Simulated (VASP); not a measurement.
Wanted: the native input for a VASP 6.6.1 run.

* Task: single point
* Functional: PBE
* Potentials or basis: VASP PAW PBE potentials, release 64 (Sc_sv, Al, N)
* Cutoff: 600 eV
* k mesh: 4 × 4 × 4
* Occupations: gaussian, width 0.1 eV
* Spin: no spin polarisation
* Dipole correction: no
* Further INCAR settings: ALGO = Normal; EDIFF = 1e-06; NBANDS = 50

The structure of ScAl7N8 lies in POSCAR:

```
ScAl7N8
1.0
    3.3711762661      0.0000000000      4.2148695188
    3.3711762661      0.0000000000     -4.2148695188
   -3.3711762661      5.8544741924      0.0000000000
Sc Al N
1 7 8
Direct
    0.1677238740      0.1677238740      0.3354477481
    0.1692043302      0.1692043302      0.8338370613
    0.6653881450      0.6653881450      0.3307762900
    0.6646327311      0.6646327311      0.8338370613
    0.0812322783      0.5812322783      0.1624645566
    0.5812322783      0.0812322783      0.1624645566
    0.0817461489      0.5886432900      0.6703894389
    0.5886432900      0.0817461489      0.6703894389
    0.4253835160      0.9093121882      0.3346957042
    0.9093121882      0.4253835160      0.3346957042
    0.4161306895      0.9161306895      0.8322613790
    0.9161306895      0.4161306895      0.8322613790
    0.3395095225      0.3395095225      0.1562499284
    0.3424400618      0.3424400618      0.6848801236
    0.8167404059      0.8167404059      0.1562499284
    0.8345498508      0.8345498508      0.6690997015
```

One way to write it, as run:

INCAR

```
ALGO = Normal
EDIFF = 1E-6
ENCUT = 600
GGA = PE
GGA_COMPAT = F
ISIF = 2
ISMEAR = 0
LASPH = T
LCHARG = T
LELF = T
LREAL = F
LVHAR = T
LWAVE = F
NBANDS = 50
NELM = 120
PREC = Accurate
SIGMA = 0.1
```

KPOINTS

```
k-points
0
Gamma
  4 4 4
```

Potentials or basis: VASP PAW PBE potentials, release 64 (Sc_sv, Al, N).

The run is started by

```bash
$ cat potpaw_PBE.64/Sc_sv/POTCAR potpaw_PBE.64/Al/POTCAR potpaw_PBE.64/N/POTCAR > POTCAR
$ mpirun -np 1 vasp_std > vasp.out
```

It gave:

```yaml
Pressure: -0.1 GPa
Largest_force: 0.065 eV/Å
Band_gap_on_the_k_mesh: 2.93 eV
```

Run time: 7.4 min on 1 thread of Oxide Virtual Turin-like Processor (shared host), peak memory 0.39 GiB.
